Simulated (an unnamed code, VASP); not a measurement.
# One calculation of MnS, two programs

```xyz
2
Lattice="0.0000 2.6045 2.6045 2.6045 0.0000 2.6045 2.6045 2.6045 0.0000" Properties=species:S:1:pos:R:3 pbc="T T T"
Mn    0.0000    0.0000    0.0000
S     2.6045    2.6045    2.6045
```

Alike in both runs: task relaxation of cell and atoms; functional LDA; k mesh 9 × 9 × 9; occupations fermi-dirac, width 0.05 eV; collinear spin.

|  | VASP | unnamed code |
| --- | --- | --- |
| version | VASP 6.6.1 | unnamed code |
| potentials or method | VASP PAW LDA potentials, release 64 (Mn_pv, S), cutoff 600 eV | all-electron LAPW, scalar-relativistic |

```csv
,VASP,unnamed code,unnamed code less VASP
net moment per atom (μB),1.75,1.81,+0.060
size of the moment on the site where the two differ most (μB),3.25,3.41,+0.163
relaxed volume (Å³/atom),13.71,13.87,+0.158
relaxed cell length with the largest relative difference (Å),3.385,3.398,+0.0130
```

LDA's correlation is that of Perdew and Zunger in VASP and of Perdew and Wang (1992) in the unnamed code. Site moments also hang on the region over which each program counts them. The unnamed code ran all-electron here, and VASP with PAW potentials.

Noted on VASP's run: the volume moved by over 15 %. Noted on the unnamed code's run: the volume moved by over 15 %.

Cost of the runs:

|  | VASP | unnamed code |
| --- | --- | --- |
| wall time | not given | 33 s |
| run on | 1 core | 2 threads |
| processor | Intel Xeon Platinum 8488C (Sapphire Rapids) | Arm Neoverse V2 |
| launch command | `mpirun -np 1 vasp_std > vasp.out` | `dft run input.yaml --threads 2 --pin off --max-ram 6144MiB --backend cpu --events-out ev --progress --plain --runs-dir out` |

Each run was timed once on a shared host, so it is rough. The unnamed code's time covers its whole relaxation, of 7 steps. The unnamed code was a development build.
